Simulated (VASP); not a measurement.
# CdSe (I-4m2) in VASP: single point with PBEsol

Aim: the single point of CdSe with PBEsol.

All numbers are computed with VASP 6.6.1; they aren't measurements. Logs are shortened: lines on timing, memory, paths and dates and some standing lists are left out, and cuts for length are marked.

## Step 1: The cell of the first run

The structure is tetragonal, space group I-4m2 (No. 119). Conventional cell: a = 4.344 Å, b = 4.344 Å, c = 5.992 Å, α = 90.00°, β = 90.00°, γ = 90.00°. Cd (site symmetry -4m2) has 4 Se at 2.64 Å within 3.5 Å. Se (site symmetry -4m2) has 4 Cd at 2.64 Å within 3.5 Å.

## Step 2: Single point, PBEsol, non-collinear spin, zero start, spin-orbit coupling

Input file INCAR:

```
PREC = Accurate
ENCUT = 500
EDIFF = 1E-6
ISMEAR = 0
SIGMA = 0.01
LREAL = False
LASPH = True
NELM = 200
ALGO = Normal
ISIF = 2
LWAVE = False
LCHARG = True
LNONCOLLINEAR = True
MAGMOM = 0 0 0 0 0 0
LORBIT = 11
LSORBIT = True
GGA_COMPAT = False
LORBMOM = True
GGA = PS
LVHAR = True
NBANDS = 30
```

Input file KPOINTS:

```
Automatic mesh
0
Gamma
  8 8 8
```

Input file POSCAR:

```
CdSe
1.0
    0.0000000000      3.0714838878      2.9960752010
    3.0714838878      0.0000000000      2.9960752010
    3.0714838878      3.0714838878      0.0000000000
Cd Se
1 1
Direct
    0.0000000000      0.0000000000      0.0000000000
    0.2500000000      0.2500000000      0.2500000000
```

Potentials or basis: VASP PAW PBE potentials, release 64 (Cd, Se).

Launch:

```
cat potpaw_PBE.64/Cd/POTCAR potpaw_PBE.64/Se/POTCAR > POTCAR
mpirun -np 1 vasp_ncl > vasp.out
```

OUTCAR:

```text
PREC = Accurate
   ENCUT = 500
   EDIFF = 1E-6
   ISMEAR = 0
   LREAL = False
   LASPH = True
   NELM = 200
   ISIF = 2
   LNONCOLLINEAR = True
   LORBIT = 11
   LSORBIT = True
   GGA = PS

 ion  position               nearest neighbor table
   1  0.000  0.000  0.000-   2 2.64   2 2.64   2 2.64   2 2.64
   2  0.250  0.250  0.250-   1 2.64   1 2.64   1 2.64   1 2.64

  LATTYP: Found a body centered tetragonal cell.
 ALAT       =     4.3437341707
 C/A-ratio  =     1.3794928894

  Lattice vectors:

 A1 = (   0.0000000000,  -3.0714838878,  -2.9960752010)
 A2 = (   0.0000000000,   3.0714838878,  -2.9960752010)
 A3 = (   3.0714838878,   0.0000000000,   2.9960752010)

Analysis of symmetry for initial positions (statically):
=====================================================================
 Subroutine PRICEL returns:
 Original cell was already a primitive cell.

 Routine SETGRP: Setting up the symmetry group for a
 body centered tetragonal supercell.

 Subroutine GETGRP returns: Found  8 space group operations
 (whereof  8 operations were pure point group operations)
 out of a pool of 16 trial point group operations.

The static configuration has the point symmetry D_2d.

Analysis of symmetry for dynamics (positions and initial velocities):
=====================================================================
 Subroutine PRICEL returns:
 Original cell was already a primitive cell.

 Routine SETGRP: Setting up the symmetry group for a
 body centered tetragonal supercell.

 Subroutine GETGRP returns: Found  8 space group operations
 (whereof  8 operations were pure point group operations)
 out of a pool of 16 trial point group operations.

The dynamic configuration has the point symmetry D_2d.

Analysis of structural, dynamic, and magnetic symmetry:
=====================================================================
 Subroutine PRICEL returns:
 Original cell was already a primitive cell.

 Routine SETGRP: Setting up the symmetry group for a
 body centered tetragonal supercell.

 Subroutine GETGRP returns: Found  8 space group operations
 (whereof  8 operations were pure point group operations)
 out of a pool of 16 trial point group operations.

The overall configuration has the point symmetry D_2d.

[... 971 lines left out ...]
      0.00000      0.00000      0.00000        -0.000000     -0.000000     -0.000000
      1.53574      1.53574      1.49804         0.000000      0.000000      0.000000
 -----------------------------------------------------------------------------------
    total drift:                                0.000000      0.000000      0.000001

  FREE ENERGIE OF THE ION-ELECTRON SYSTEM (eV)
  ---------------------------------------------------
  free  energy   TOTEN  =        -6.2253618058 eV

  energy  without entropy=       -6.2253618058  energy(sigma->0) =       -6.22536181

 orbital moment (x)

 # of ion     p       d       tot
 ----------------------------------------
  1         0.000   0.000   0.000
  2         0.000   0.000   0.000
 ----------------------------------------
            0.000   0.000   0.000

 orbital moment (y)

 # of ion     p       d       tot
 ----------------------------------------
  1        -0.000   0.000   0.000
  2         0.000   0.000   0.000
 ----------------------------------------
           -0.000   0.000   0.000

 orbital moment (z)

 # of ion     p       d       tot
 ----------------------------------------
  1         0.000   0.000   0.000
  2         0.000   0.000   0.000
 ----------------------------------------
            0.000   0.000   0.000

 Spin-Orbit-Coupling matrix elements

 Ion:    1  E_soc:     -0.0586520
 l=   1
     0.0000000    -0.0027673    -0.0027815
    -0.0027673     0.0000000    -0.0027673
    -0.0027815    -0.0027673     0.0000000
 l=   2
     0.0000000    -0.0014198     0.0000000    -0.0014198    -0.0055827
    -0.0014198     0.0000000    -0.0041874    -0.0014195    -0.0013966
     0.0000000    -0.0041874     0.0000000    -0.0041874     0.0000000
    -0.0014198    -0.0014195    -0.0041874     0.0000000    -0.0013966
    -0.0055827    -0.0013966     0.0000000    -0.0013966     0.0000000
 l=   3
     0.0000000     0.0000000     0.0000000     0.0000000     0.0000000     0.0000000     0.0000000
     0.0000000     0.0000000     0.0000000     0.0000000     0.0000000     0.0000000     0.0000000
     0.0000000     0.0000000     0.0000000     0.0000000     0.0000000     0.0000000     0.0000000
     0.0000000     0.0000000     0.0000000     0.0000000     0.0000000     0.0000000     0.0000000
     0.0000000     0.0000000     0.0000000     0.0000000     0.0000000     0.0000000     0.0000000
     0.0000000     0.0000000     0.0000000     0.0000000     0.0000000     0.0000000     0.0000000
     0.0000000     0.0000000     0.0000000     0.0000000     0.0000000     0.0000000     0.0000000

 Ion:    2  E_soc:     -0.0402310
 l=   1
     0.0000000    -0.0067102    -0.0066725
    -0.0067102     0.0000000    -0.0067102
    -0.0066725    -0.0067102     0.0000000
 l=   2
     0.0000000    -0.0000035     0.0000000    -0.0000035    -0.0000040
    -0.0000035     0.0000000    -0.0000030    -0.0000035    -0.0000010
     0.0000000    -0.0000030     0.0000000    -0.0000030     0.0000000
    -0.0000035    -0.0000035    -0.0000030     0.0000000    -0.0000010
    -0.0000040    -0.0000010     0.0000000    -0.0000010     0.0000000
 l=   3
     0.0000000     0.0000000     0.0000000     0.0000000     0.0000000     0.0000000     0.0000000
     0.0000000     0.0000000     0.0000000     0.0000000     0.0000000     0.0000000     0.0000000
     0.0000000     0.0000000     0.0000000     0.0000000     0.0000000     0.0000000     0.0000000
     0.0000000     0.0000000     0.0000000     0.0000000     0.0000000     0.0000000     0.0000000
     0.0000000     0.0000000     0.0000000     0.0000000     0.0000000     0.0000000     0.0000000
     0.0000000     0.0000000     0.0000000     0.0000000     0.0000000     0.0000000     0.0000000
     0.0000000     0.0000000     0.0000000     0.0000000     0.0000000     0.0000000     0.0000000

 total charge

# of ion       s       p       d       tot
------------------------------------------
    1        0.448   0.316   9.550  10.314
    2        1.446   2.374   0.022   3.842
--------------------------------------------------
tot          1.894   2.690   9.572  14.156

 magnetization (x)

# of ion       s       p       d       tot
------------------------------------------
    1        0.000  -0.000   0.000   0.000
    2       -0.000  -0.000   0.000  -0.000
--------------------------------------------------
tot          0.000  -0.000   0.000   0.000

 magnetization (y)

# of ion       s       p       d       tot
------------------------------------------
    1       -0.000   0.000   0.000  -0.000
    2        0.000   0.000  -0.000  -0.000
--------------------------------------------------
tot         -0.000   0.000  -0.000  -0.000

 magnetization (z)

# of ion       s       p       d       tot
------------------------------------------
    1        0.000   0.000   0.000   0.000
    2       -0.000  -0.000   0.000  -0.000
--------------------------------------------------
tot         -0.000  -0.000   0.000  -0.000
```

OSZICAR:

```text
N       E                     dE             d eps       ncg     rms          rms(c)
DAV:   1     0.119120705343E+03    0.11912E+03   -0.83309E+03  5244   0.105E+03
DAV:   2    -0.350646834804E+00   -0.11947E+03   -0.11400E+03  5792   0.276E+02
DAV:   3    -0.656187656216E+01   -0.62112E+01   -0.61700E+01  6180   0.635E+01
DAV:   4    -0.660545739426E+01   -0.43581E-01   -0.43567E-01  5820   0.520E+00
DAV:   5    -0.660570095134E+01   -0.24356E-03   -0.24355E-03  6076   0.358E-01    0.604E+00
DAV:   6    -0.624633069877E+01    0.35937E+00   -0.51888E-01  6608   0.105E+01    0.483E+00
DAV:   7    -0.622697985491E+01    0.19351E-01   -0.18270E-01  5778   0.296E+00    0.222E+00
DAV:   8    -0.622561726784E+01    0.13626E-02   -0.17662E-02  5832   0.173E+00    0.506E-01
DAV:   9    -0.622529273399E+01    0.32453E-03   -0.88763E-04  5946   0.435E-01    0.179E-01
DAV:  10    -0.622532999053E+01   -0.37257E-04   -0.50774E-04  5670   0.261E-01    0.377E-02
DAV:  11    -0.622535611724E+01   -0.26127E-04   -0.13564E-04  5886   0.177E-01    0.332E-02
DAV:  12    -0.622536219246E+01   -0.60752E-05   -0.21588E-05  5826   0.436E-02    0.781E-03
DAV:  13    -0.622536180579E+01    0.38668E-06   -0.16550E-06  5112   0.931E-03
   1 F= -.62253618E+01 E0= -.62253618E+01  d E =-.637837E-33  mag=    -0.0000     0.0000    -0.0000
```

Wall time 3.4 min (1 thread of Oxide Virtual Turin-like, shared host); peak memory 0.4 GiB.

Results:

```yaml
Free_energy: -6.2254 eV
Pressure: 0.0 GPa
Net_moment: 0.00 μB per cell
Valence_electrons_inside_the_program's_atomic_spheres: Cd 10.31; Se 3.84
```

Moments on the atoms (μB; x, y, z):
```
Cd  0.00 0.00 0.00
Se  0.00 0.00 0.00
```

Caveat: the PAW data sets were made with another functional, which shifts forces and pressure a little.
